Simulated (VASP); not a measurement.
# GaSb in VASP: notebook, part 2 of 2

VASP 6.6.1.

## (3) Single point, PBE+D3(BJ)

This run uses another cell than the first one.

File INCAR:

```
SYSTEM = GaSb
PREC = Accurate
ENCUT = 400
EDIFF = 1E-6
ISMEAR = 0
SIGMA = 0.01
LREAL = .False.
LASPH = .True.
NELM = 120
ALGO = Normal
ISIF = 2
LWAVE = .False.
LCHARG = .True.
LDIPOL = .True.
IDIPOL = 3
DIPOL = 0.5 0.5 0.500
GGA = PE
IVDW = 12
LELF = .True.
LVHAR = .True.
LVACPOTAV = .True.
NBANDS = 16
GGA_COMPAT = .False.
NELMDL = -8
```

File KPOINTS:

```
regular mesh
0
Gamma
  9 9 1
  0 0 0
```

File POSCAR:

```
GaSb
1.0
    4.1900000000      0.0000000000      0.0000000000
   -2.0950000000      3.6286464419      0.0000000000
    0.0000000000      0.0000000000     28.0000000000
Ga Sb
1 1
Direct
    0.3333333333      0.6666666667      0.5000000000
    0.6666666667      0.3333333333      0.5000000000
```

Potentials or basis: VASP PAW PBE potentials, release 64 (Ga_d, Sb).

On the command line:

```bash
$ cat potpaw_PBE.64/Ga_d/POTCAR potpaw_PBE.64/Sb/POTCAR > POTCAR
$ mpirun -np 1 vasp_std > vasp.out
```

OUTCAR:

```text
SYSTEM = GaSb
   PREC = Accurate
   ENCUT = 400
   EDIFF = 1E-6
   ISMEAR = 0
   LREAL = .False.
   LASPH = .True.
   NELM = 120
   ISIF = 2
   GGA = PE
   IVDW = 12
   NELMDL = -8
 IVDW          = 12

 ion  position               nearest neighbor table
   1  0.333  0.667  0.500-   2 2.42   2 2.42   2 2.42
   2  0.667  0.333  0.500-   1 2.42   1 2.42   1 2.42

  LATTYP: Found a hexagonal cell.
 ALAT       =     4.1900000000
 C/A-ratio  =     6.6825775656

  Lattice vectors:

 A1 = (   4.1900000000,   0.0000000000,   0.0000000000)
 A2 = (  -2.0950000000,   3.6286464419,   0.0000000000)
 A3 = (   0.0000000000,   0.0000000000,  28.0000000000)

Analysis of symmetry for initial positions (statically):
=====================================================================
 Subroutine PRICEL returns:
 Original cell was already a primitive cell.

 Routine SETGRP: Setting up the symmetry group for a
 hexagonal supercell.

 Subroutine GETGRP returns: Found 12 space group operations
 (whereof 12 operations were pure point group operations)
 out of a pool of 24 trial point group operations.

The static configuration has the point symmetry D_3h.

Analysis of symmetry for dynamics (positions and initial velocities):
=====================================================================
 Subroutine PRICEL returns:
 Original cell was already a primitive cell.

 Routine SETGRP: Setting up the symmetry group for a
 hexagonal supercell.

 Subroutine GETGRP returns: Found 12 space group operations
 (whereof 12 operations were pure point group operations)
 out of a pool of 24 trial point group operations.

The dynamic configuration has the point symmetry D_3h.

 Subroutine INISYM returns: Found 12 space group operations
 (whereof 12 operations are pure point group operations),
 and found     1 'primitive' translations

----------------------------------------------------------------------------------------

[... 103 lines left out ...]
   LORBIT       =      0    0 simple, 1 ext, 2 COOP (PROOUT), +10 PAW based schemes
   GGA     = PE    functional components
   LHFCALC =     F    Hartree Fock is set to
   AEXX    =    0.0000 exact exchange contribution
   IVDW    =    12    specifies the selected vdW correction
   LEPSILON=     F    determine dielectric tensor
   LRPA    =     F    only Hartree local field effects (RPA)
 non-spin polarized calculation
 Gauss-broadening in eV      SIGMA  =   0.01
  energy-cutoff  :      400.00
  volume of cell :      425.71
 maximum number of plane-waves:      7779
 NGX is ok and might be reduce to    28
   NGX = 13   NGY = 13   NGZ = 91

 number of electron      18.0000010 magnetization

 dipolmoment           0.000000      0.000000      0.000000 electrons x Angstroem

 Free energy of the ion-electron system (eV)
  ---------------------------------------------------
  ext. energy  EPLUGINS =         0.00000000
  ---------------------------------------------------
  free energy    TOTEN  =        -6.13104566 eV

  energy without entropy =       -6.13104566  energy(sigma->0) =       -6.13104566

 E-fermi :  -3.5271     XC(G=0):  -1.6192

 val. band max:       -3.6157278614   @ k =   0.3333   0.3333   0.0000
 cond. band min:      -2.9559395525   @ k =   0.0000   0.0000   0.0000
 fundamental gap:      0.6597883089
 Fermi energy:        -3.5270851837

 k-point     1 :       0.0000    0.0000    0.0000
  band No.  band energies     occupation
      1     -18.8941      2.00000
      2     -18.8685      2.00000
      3     -18.8685      2.00000
      4     -18.7722      2.00000
      5     -18.7722      2.00000
      6     -14.6620      2.00000
[... 205 lines left out ...]
      3     -18.8146      2.00000
      4     -18.7838      2.00000
      5     -18.7750      2.00000
      6     -12.5074      2.00000
[... 8 lines left out ...]
     15       3.5802      0.00000
     16       3.7754      0.00000

------------------------ aborting loop because EDIFF is reached ----------------------------------------

 vacuum level on the upper side and lower side of the slab       (xc-potential included)        -0.140        -0.140

 Edisp (eV)   -0.31036

 E8    (eV) :    -0.1555

  FORCE on cell =-STRESS in cart. coord.  units (eV):
  Direction    XX          YY          ZZ          XY          YZ          ZX
  --------------------------------------------------------------------------------------
  -------------------------------------------------------------------------------------
  Total       4.70071     4.70071    -0.05821     0.00000     0.00000     0.00000
  in kB      17.69118    17.69118    -0.21909     0.00000     0.00000     0.00000
  external pressure =       11.72 kB  Pullay stress =        0.00 kB

 VOLUME and BASIS-vectors are now :
 -----------------------------------------------------------------------------
  energy-cutoff  :      400.00
  volume of cell :      425.71
      direct lattice vectors                 reciprocal lattice vectors
     4.190000000  0.000000000  0.000000000     0.238663484  0.137792427  0.000000000
    -2.095000000  3.628646442  0.000000000     0.000000000  0.275584854  0.000000000
     0.000000000  0.000000000 28.000000000     0.000000000  0.000000000  0.035714286

 POSITION                                       TOTAL-FORCE (eV/Angst)
 -----------------------------------------------------------------------------------
     -0.00000      2.41910     14.00000        -0.000000      0.000000      0.000000
      2.09500      1.20955     14.00000         0.000000     -0.000000      0.000000
 -----------------------------------------------------------------------------------
    total drift:                               -0.000003      0.000002     -0.000000

  FREE ENERGIE OF THE ION-ELECTRON SYSTEM (eV)
  ---------------------------------------------------
  free  energy   TOTEN  =        -6.4414055386 eV

  energy  without entropy=       -6.4414055386  energy(sigma->0) =       -6.44140554

 vacuum level on the upper side and lower side of the slab         1.261         1.261
```

stdout:

```text
POSCAR found type information on POSCAR GaSb
 POSCAR found :  2 types and       2 ions
 scaLAPACK will be used
 LDA part: xc-table for (Slater+PW92), standard interpolation
 POSCAR, INCAR and KPOINTS ok, starting setup
 FFT: planning ... GRIDC
 FFT: planning ... GRID_SOFT
 FFT: planning ... GRID
 WAVECAR not read
 entering main loop
```

Run time: 1.8 min. Hardware: 1 thread of Intel Xeon 8481C, shared host; peak memory 0.38 GiB.

What came out:

| Quantity | Value |
| --- | --- |
| Free energy | -6.4414 eV |
| Band gap on the k mesh | 0.66 eV (least direct gap 1.35 eV) |
| Dispersion energy per atom | -0.155 eV |
| Ionisation potential of the upper face | 4.88 eV |

Levels at points of the mesh, in eV from the valence-band top:
```
           k point  band 7  band 8  band 9  band 10  band 11  band 12
(0.00, 0.00, 0.00)   -2.36   -0.69   -0.69     0.66     3.62     4.01
```

Caveat: semilocal functionals underestimate gaps, and a narrow one can read as zero; spin-orbit coupling is left out, which moves the levels of the heavy elements.

The gap in the log of VASP goes by the Fermi energy; the results here count the filled bands.